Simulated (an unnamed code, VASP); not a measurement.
# One calculation of TaN, two programs

```
Ta N
1.0
     3.62474    0.00000    0.00000
    -1.81237    2.72967    0.00000
     0.00000    0.00000    5.18724
Ta N
2 2
Direct
  0.33333 0.66667 0.03049
  0.66667 0.33333 0.53049
  0.33333 0.66667 0.35451
  0.66667 0.33333 0.85451
```

Change from the starting cell: strain +e along x and -e along y +0.0750, strain +e along z and -e/2 along x and y -0.1500.

Alike in both runs: task single point; functional PBE; k mesh 15 × 15 × 8; occupations gaussian, width 0.15 eV; no spin polarisation.

|  | VASP | unnamed code |
| --- | --- | --- |
| version | VASP 6.6.1 | unnamed code |
| potentials or method | VASP PAW PBE potentials, release 64 (Ta_pv, N) | scalar-relativistic, plane waves, PAW |
| plane-wave cutoff (eV) | 520 | 520 |
| valence electrons in the cell | 32 | 36 |

VASP gave:

| Item | Value |
| --- | --- |
| gap on the k mesh at the Fermi level (eV) | none |
| pressure (GPa) | 42.8 |
| traceless stress, the component that is largest in VASP (GPa) | 86.52 |
| rms of the force components (eV/Å) | 5.903 |

Question: Which values does the unnamed code return?

Answer: gap on the k mesh at the Fermi level (eV): none; pressure (GPa): 40.9; traceless stress, the component that is largest in VASP (GPa): 83.59; rms of the force components (eV/Å): 5.679.

Atom by atom the forces differ by 0.224 eV/Å (rms over components). A gap of «none» marks a metal or a gap that the smearing closes. Both programs put the cell under a high pressure, so it lies far from rest at this level. VASP's potentials hold 32 valence electrons a cell and the unnamed code's 36, so a difference there can come from the potentials and not from the codes.

Neither program's run includes spin-orbit coupling.

Cost of the runs:

|  | VASP | unnamed code |
| --- | --- | --- |
| wall time | not given | 40 s |
| run on | 1 core | 2 threads |
| processor | AMD EPYC 9R45 (Zen 5) | Arm Neoverse N1 |
| launch command | `mpirun -np 1 vasp_std > vasp.out` | `dft run input.yaml --threads 2 --pin off --max-ram 4096MiB --backend cpu --events-out ev --progress --plain --runs-dir out` |

Each run was timed once on a shared host, so it is rough. A run may also have computed things that aren't shown. The unnamed code was a development build.
